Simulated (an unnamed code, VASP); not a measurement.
# One calculation of WS2, two programs

```xyz
3
Lattice="3.1458 0.0000 0.0000 -1.5729 2.7243 0.0000 1.5258 0.0000 16.9534" Properties=species:S:1:pos:R:3 pbc="T T T"
W     0.0000    1.8162    0.0000
S     3.0517    0.9081   15.3863
S     1.6199    0.9081    1.5671
```

Change from the starting cell: shear of c along a, cell held, atoms relaxed: +9.0 %.

Alike in both runs: task relaxation of the atoms; functional PBEsol; k mesh 12 × 12 × 2; occupations gaussian, width 0.02 eV; no spin polarisation.

```csv
,VASP,unnamed code
version,VASP 6.6.1,unnamed code
potentials or method,"VASP PAW PBE potentials, release 64 (W_sv, S)","scalar-relativistic, plane waves, PAW"
plane-wave cutoff (eV),520,420
valence electrons in the cell,26,26
```

|  | VASP | unnamed code | unnamed code less VASP |
| --- | --- | --- | --- |
| gap on the k mesh at the Fermi level, each at its own relaxed structure (eV) | 1.94 | 1.94 | -0.006 |

VASP's potentials were made for PBE, not for PBEsol. The unnamed code's warnings: stress scf threshold loose.

Spin-orbit coupling is off throughout.

Cost of the runs:

|  | VASP | unnamed code |
| --- | --- | --- |
| wall time | not given | 18 s |
| run on | 2 cores (one MPI rank each) | 1 thread |
| processor | Intel Xeon Platinum 8488C (Sapphire Rapids) | AMD EPYC 9R45 (Zen 5) |
| launch command | `mpirun -np 2 vasp_std > vasp.out` | `dft run input.yaml --threads 1 --pin off --max-ram 2560MiB --backend cpu --events-out ev --progress --plain --runs-dir out` |

Each run was timed once on a shared host, so it is rough. The unnamed code's time covers its whole relaxation, of 3 steps. The unnamed code was a development build.
